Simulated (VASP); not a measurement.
# Mn (P6/mmm) in VASP: notebook

Mn is run at these levels: r2SCAN; tasks: single point.

Everything below comes from runs of VASP 6.6.1. Logs are shortened: lines on timing, memory, paths and dates and some standing lists are left out, and cuts for length are marked.

**1. The cell of the first run**

The structure is hexagonal, space group P6/mmm (No. 191). The conventional cell has a = 3.875 Å, b = 3.875 Å, c = 2.419 Å, α = 90.00°, β = 90.00°, γ = 120.00°. Mn (site symmetry 6/mmm) has 14 Mn at 2.42 to 2.54 Å within 3.2 Å. Mn (site symmetry -6m2) has 11 Mn at 2.24 to 2.54 Å within 3.0 Å.

This isn't the form of Mn at room conditions, which is a 58-atom cubic cell.

**2. Single point, r2SCAN (10.49 Å³/atom)**

The input, POSCAR:

```
Mn
1.0
    3.8753131378      0.0000000000      0.0000000000
   -1.9376565689      3.3561196250      0.0000000000
    0.0000000000      0.0000000000      2.4190879423
Mn
3
Direct
    0.0000000000      0.0000000000      0.0000000000
    0.3333333333      0.6666666667      0.5000000000
    0.6666666667      0.3333333333      0.5000000000
```

The input, INCAR.step1:

```
SYSTEM = Mn
  PREC = Accurate
  ENCUT = 520
  ISMEAR = -1
  SIGMA = 0.1
  LREAL = .FALSE.
  LASPH = .TRUE.
  NELM = 60
  NBANDS = 26
  GGA = PE
  ALGO = Normal
  EDIFF = 1E-4
  LWAVE = .TRUE.
  LCHARG = .FALSE.
```

The input, INCAR.step2:

```
SYSTEM = Mn
  PREC = Accurate
  ENCUT = 520
  EDIFF = 1E-7
  ISMEAR = -1
  SIGMA = 0.1
  LREAL = .FALSE.
  LASPH = .TRUE.
  NELM = 60
  ALGO = Normal
  ISIF = 2
  LWAVE = .FALSE.
  LCHARG = .FALSE.
  METAGGA = R2SCAN
  LMIXTAU = .TRUE.
  NBANDS = 26
  ISTART = 1
```

The input, KPOINTS:

```
Automatic mesh
0
G
  11 11 15
  0 0 0
```

Potentials or basis: VASP PAW PBE potentials, release 64 (Mn_pv).

Command:

```console
$ cat potpaw_PBE.64/Mn_pv/POTCAR > POTCAR
$ cp INCAR.step1 INCAR
$ mpirun -np 1 vasp_std > vasp.out
$ cp INCAR.step2 INCAR
$ mpirun -np 1 vasp_std > vasp.out
```

OUTCAR:

```text
SYSTEM = Mn
   PREC = Accurate
   ENCUT = 520
   EDIFF = 1E-7
   ISMEAR = -1
   LREAL = .FALSE.
   LASPH = .TRUE.
   NELM = 60
   ISIF = 2
   METAGGA = R2SCAN
   ISTART = 1

 ion  position               nearest neighbor table
   1  0.000  0.000  0.000-   2 2.54   3 2.54   2 2.54   3 2.54   3 2.54   3 2.54   2 2.54   2 2.54
                             3 2.54   3 2.54   2 2.54   2 2.54
   2  0.333  0.667  0.500-   3 2.24   3 2.24   3 2.24   1 2.54   1 2.54   1 2.54   1 2.54   1 2.54
                             1 2.54
   3  0.667  0.333  0.500-   2 2.24   2 2.24   2 2.24   1 2.54   1 2.54   1 2.54   1 2.54   1 2.54
                             1 2.54

  LATTYP: Found a hexagonal cell.
 ALAT       =     3.8753131378
 C/A-ratio  =     0.6242303154

  Lattice vectors:

 A1 = (   3.8753131378,   0.0000000000,   0.0000000000)
 A2 = (  -1.9376565689,   3.3561196250,   0.0000000000)
 A3 = (   0.0000000000,   0.0000000000,   2.4190879423)

Analysis of symmetry for initial positions (statically):
=====================================================================
 Subroutine PRICEL returns:
 Original cell was already a primitive cell.

 Routine SETGRP: Setting up the symmetry group for a
 hexagonal supercell.

 Subroutine GETGRP returns: Found 24 space group operations
 (whereof 24 operations were pure point group operations)
 out of a pool of 24 trial point group operations.

The static configuration has the point symmetry D_6h.

Analysis of symmetry for dynamics (positions and initial velocities):
=====================================================================
 Subroutine PRICEL returns:
 Original cell was already a primitive cell.

 Routine SETGRP: Setting up the symmetry group for a
 hexagonal supercell.

 Subroutine GETGRP returns: Found 24 space group operations
 (whereof 24 operations were pure point group operations)
 out of a pool of 24 trial point group operations.

The dynamic configuration has the point symmetry D_6h.

 Subroutine INISYM returns: Found 24 space group operations
 (whereof 24 operations are pure point group operations),
 and found     1 'primitive' translations

----------------------------------------------------------------------------------------

                                     Primitive cell
[... 82 lines left out ...]
   NGXF,Y,Z  is equivalent  to a cutoff of  25.74, 25.74, 24.74 a.u.
 SYSTEM =  Mn
   PREC   = accura    normal or accurate (medium, high low for compatibility)
   ISTART =      1    job   : 0-new  1-cont  2-samecut
   ICHARG =      0    charge: 1-file 2-atom 10-const
   ISPIN  =      1    spin polarized calculation?
   LNONCOLLINEAR =      F non collinear calculations
   LSORBIT =      F    spin-orbit coupling
   LASPH  =      T    aspherical Exc in radial PAW
   ENCUT  =  520.0 eV  38.22 Ry    6.18 a.u.   7.21  7.21  4.50*2*pi/ulx,y,z
   NELM   =     60;   NELMIN=  2; NELMDL=  0     # of ELM steps
   EDIFF  = 0.1E-06   stopping-criterion for ELM
   LREAL  =      F    real-space projection
   EDIFFG = 0.1E-05   stopping-criterion for IOM
   NSW    =      0    number of steps for IOM
   IBRION =     -1    ionic relax: 0-MD 1-quasi-New 2-CG
   NFREE  =      0    steps in history (QN), initial steepest desc. (CG)
   ISIF   =      2    stress and relaxation
   ISYM   =      2    0-nonsym 1-usesym 2-fastsym
   POTIM  = 0.5000    time-step for ionic-motion
   TEBEG  =    0.0;   TEEND  =   0.0 temperature during run
   PSTRESS=    0.0 pullay stress
   NELECT =      39.0000    total number of electrons
   NUPDOWN=      -1.0000    fix difference up-down
   EMIN   =  10.00;   EMAX   =-10.00  energy-range for DOS
   EFERMI =   0.00;   METHOD = LEGACY
   ISMEAR =    -1;   SIGMA  =   0.10  broadening in eV -4-tet -1-fermi 0-gaus
   EFERMI_NEDOS =   21; number of points for ismear=-14 and -15
   IALGO  =     38    algorithm
   IMIX   =      4    mixing-type and parameters
     AMIX     =   0.40;   BMIX     =  1.00
     AMIX_MAG =   1.60;   BMIX_MAG =  1.00
  volume/ion in A,a.u.               =      10.49        70.77
  Fermi-wavevector in a.u.,A,eV,Ry     =   1.758589  3.323252 42.077867  3.092636
  Thomas-Fermi vector in A             =   2.827718
   LORBIT       =      0    0 simple, 1 ext, 2 COOP (PROOUT), +10 PAW based schemes
   METAGGA = R2SCAN    functional components
   LHFCALC =     F    Hartree Fock is set to
   AEXX    =    0.0000 exact exchange contribution
   IVDW    =     0    specifies the selected vdW correction
   LEPSILON=     F    determine dielectric tensor
   LRPA    =     F    only Hartree local field effects (RPA)
 non-spin polarized calculation
  energy-cutoff  :      520.00
  volume of cell :       31.46
 maximum number of plane-waves:       891
 NGX is ok and might be reduce to    30
   NGX = 15   NGY = 15   NGZ =  9

 number of electron      39.0000080 magnetization

 Free energy of the ion-electron system (eV)
  ---------------------------------------------------
  ext. energy  EPLUGINS =         0.00000000
  ---------------------------------------------------
  free energy    TOTEN  =       -42.75986272 eV

  energy without entropy =      -42.65116175  energy(sigma->0) =      -42.70551224

 E-fermi :  10.6880     XC(G=0): -15.5526

 val. band max:       10.6830423237   @ k =   0.1818   0.0909   0.0667
 cond. band min:      10.6947013654   @ k =   0.1818   0.0909   0.0000
 fundamental gap:      0.0116590418
 Fermi energy:        10.6879709824

 k-point     1 :       0.0000    0.0000    0.0000
  band No.  band energies     occupation
      1     -39.4223      2.00000
      2     -39.4222      2.00000
      3     -39.0450      2.00000
      4     -39.0449      2.00000
      5     -38.9009      2.00000
      6     -38.7024      2.00000
[... 685 lines left out ...]
     25      12.6703      0.00000
     26      15.5735      0.00000

 [... further k-points ...]
[... 5 lines left out ...]
  --------------------------------------------------------------------------------------
  -------------------------------------------------------------------------------------
  Total        0.0283705      0.0283705      0.1370471      0.0000000      0.0000000     -0.0000000
  in kB        1.4447143      1.4447143      6.9788612      0.0000000      0.0000000     -0.0000000
  external PRESSURE =       3.2894300 kB  Pullay stress =       0.0000000 kB

 VOLUME and BASIS-vectors are now :
 -----------------------------------------------------------------------------
  energy-cutoff  :      520.00
  volume of cell :       31.46
      direct lattice vectors                 reciprocal lattice vectors
     3.875313138  0.000000000  0.000000000     0.258043664  0.148981579  0.000000000
    -1.937656569  3.356119625  0.000000000     0.000000000  0.297963157  0.000000000
     0.000000000  0.000000000  2.419087942     0.000000000  0.000000000  0.413378936

 POSITION                                       TOTAL-FORCE (eV/Angst)
 -----------------------------------------------------------------------------------
      0.00000      0.00000      0.00000         0.000000      0.000000      0.000000
     -0.00000      2.23741      1.20954         0.000000     -0.000000      0.000000
      1.93766      1.11871      1.20954        -0.000000      0.000000      0.000000
 -----------------------------------------------------------------------------------
    total drift:                               -0.000000      0.000000      0.000000

  FREE ENERGIE OF THE ION-ELECTRON SYSTEM (eV)
  ---------------------------------------------------
  free  energy   TOTEN  =       -42.7598627222 eV

  energy  without entropy=      -42.6511617502  energy(sigma->0) =      -42.70551224
```

Wall time 9.4 min (1 thread of Intel Xeon 8259CL, shared host); peak memory 0.21 GiB.

What came out:

```yaml
Free_energy: -42.7599 eV
Pressure: 0.3 GPa
Band_gap_on_the_k_mesh: zero (an odd number of electrons rules out a gap without spin polarisation)
```

Stress tensor (GPa, compression positive):
```
0.14 0.00 0.00
0.00 0.14 0.00
0.00 0.00 0.70
```

Levels at points of the mesh, in eV from the Fermi level:
| k point | band 16 | band 17 | band 18 | band 19 | band 20 | band 21 | band 22 | band 23 |
| --- | --- | --- | --- | --- | --- | --- | --- | --- |
| (0.00, 0.00, 0.00) | -1.93 | -1.26 | -0.59 | -0.59 | 0.01 | 0.01 | 0.08 | 0.08 |

Caveat: the PAW data sets were made with another functional, which shifts forces and pressure a little; the run has no spin polarisation. Spin polarisation is off, so any magnetic state and its effect on volume and gap are missing.

**3. Single point, r2SCAN (10.91 Å³/atom)**

This run uses another cell than the first one, of 10.91 Å³/atom.

The input, POSCAR:

```
Mn
1.0
    3.9263099483      0.0000000000      0.0000000000
   -1.9631549741      3.4002841584      0.0000000000
    0.0000000000      0.0000000000      2.4509216974
Mn
3
Direct
    0.0000000000      0.0000000000      0.0000000000
    0.3333333333      0.6666666667      0.5000000000
    0.6666666667      0.3333333333      0.5000000000
```

The input, INCAR.step1:

```
PREC = Accurate
ENCUT = 520
ISMEAR = -1
SIGMA = 0.1
LREAL = F
LASPH = T
NELM = 100
NBANDS = 26
GGA = PE
ALGO = Normal
EDIFF = 1E-4
LWAVE = T
LCHARG = F
```

The input, INCAR.step2:

```
PREC = Accurate
ENCUT = 520
EDIFF = 1E-6
ISMEAR = -1
SIGMA = 0.1
LREAL = F
LASPH = T
NELM = 100
ALGO = Normal
ISIF = 2
LWAVE = F
LCHARG = T
METAGGA = R2SCAN
LMIXTAU = T
LELF = T
LVHAR = T
NBANDS = 26
ISTART = 1
```

The input, KPOINTS:

```
Automatic mesh
0
Gamma
  11 11 15
```

Potentials or basis: VASP PAW PBE potentials, release 64 (Mn_pv).

Command:

```console
$ cat potpaw_PBE.64/Mn_pv/POTCAR > POTCAR
$ cp INCAR.step1 INCAR
$ mpirun -np 1 vasp_std > vasp.out
$ cp INCAR.step2 INCAR
$ mpirun -np 1 vasp_std > vasp.out
```

OUTCAR:

```text
PREC = Accurate
   ENCUT = 520
   EDIFF = 1E-6
   ISMEAR = -1
   LREAL = F
   LASPH = T
   NELM = 100
   ISIF = 2
   METAGGA = R2SCAN
   ISTART = 1

 ion  position               nearest neighbor table
   1  0.000  0.000  0.000-   2 2.58   3 2.58   2 2.58   3 2.58   3 2.58   3 2.58   2 2.58   2 2.58
                             3 2.58   3 2.58   2 2.58   2 2.58
   2  0.333  0.667  0.500-   3 2.27   3 2.27   3 2.27   1 2.58   1 2.58   1 2.58   1 2.58   1 2.58
                             1 2.58
   3  0.667  0.333  0.500-   2 2.27   2 2.27   2 2.27   1 2.58   1 2.58   1 2.58   1 2.58   1 2.58
                             1 2.58

  LATTYP: Found a hexagonal cell.
 ALAT       =     3.9263099483
 C/A-ratio  =     0.6242303154

  Lattice vectors:

 A1 = (   3.9263099483,   0.0000000000,   0.0000000000)
 A2 = (  -1.9631549741,   3.4002841584,   0.0000000000)
 A3 = (   0.0000000000,   0.0000000000,   2.4509216974)

Analysis of symmetry for initial positions (statically):
=====================================================================
 Subroutine PRICEL returns:
 Original cell was already a primitive cell.

 Routine SETGRP: Setting up the symmetry group for a
 hexagonal supercell.
[... 163 lines left out ...]
  ext. energy  EPLUGINS =         0.00000000
  ---------------------------------------------------
  free energy    TOTEN  =       -42.71928443 eV

  energy without entropy =      -42.60309304  energy(sigma->0) =      -42.66118874

 E-fermi :  10.1286     XC(G=0): -15.2819

 val. band max:       10.1263439698   @ k =   0.1818   0.0909   0.0667
 cond. band min:      10.1374979328   @ k =   0.1818   0.0909   0.0000
 fundamental gap:      0.0111539630
 Fermi energy:        10.1286268084

 k-point     1 :       0.0000    0.0000    0.0000
  band No.  band energies     occupation
      1     -39.9257      2.00000
      2     -39.9256      2.00000
      3     -39.5829      2.00000
      4     -39.5827      2.00000
      5     -39.4688      2.00000
      6     -39.2950      2.00000
[... 685 lines left out ...]
     25      12.0040      0.00000
     26      14.7772      0.00000

 [... further k-points ...]
[... 5 lines left out ...]
  --------------------------------------------------------------------------------------
  -------------------------------------------------------------------------------------
  Total       -2.2069211     -2.2069211     -2.0377384     -0.0000000     -0.0000000      0.0000000
  in kB     -108.0607964   -108.0607964    -99.7768510     -0.0000000     -0.0000000      0.0000000
  external PRESSURE =    -105.2994813 kB  Pullay stress =       0.0000000 kB

 VOLUME and BASIS-vectors are now :
 -----------------------------------------------------------------------------
  energy-cutoff  :      520.00
  volume of cell :       32.72
      direct lattice vectors                 reciprocal lattice vectors
     3.926309948  0.000000000  0.000000000     0.254692068  0.147046534  0.000000000
    -1.963154974  3.400284158  0.000000000     0.000000000  0.294093068  0.000000000
     0.000000000  0.000000000  2.450921697     0.000000000  0.000000000  0.408009771

 POSITION                                       TOTAL-FORCE (eV/Angst)
 -----------------------------------------------------------------------------------
      0.00000      0.00000      0.00000         0.000000      0.000000      0.000000
     -0.00000      2.26686      1.22546        -0.000000      0.000000      0.000000
      1.96315      1.13343      1.22546         0.000000      0.000000      0.000000
 -----------------------------------------------------------------------------------
    total drift:                               -0.000000      0.000000      0.000000

  FREE ENERGIE OF THE ION-ELECTRON SYSTEM (eV)
  ---------------------------------------------------
  free  energy   TOTEN  =       -42.7192844342 eV

  energy  without entropy=      -42.6030930444  energy(sigma->0) =      -42.66118874
```

Run time: 9.4 min. Hardware: 1 thread of Intel Xeon 8259CL, shared host; peak memory 0.21 GiB.

Results:

| Quantity | Value |
| --- | --- |
| Free energy | -42.7193 eV |
| Pressure | -10.5 GPa |
| Band gap on the k mesh | zero (an odd number of electrons rules out a gap without spin polarisation) |

Caveat: the cell stands under tension; the PAW data sets were made with another functional, which shifts forces and pressure a little; the run has no spin polarisation.

(Continued in part 2 of 2.)
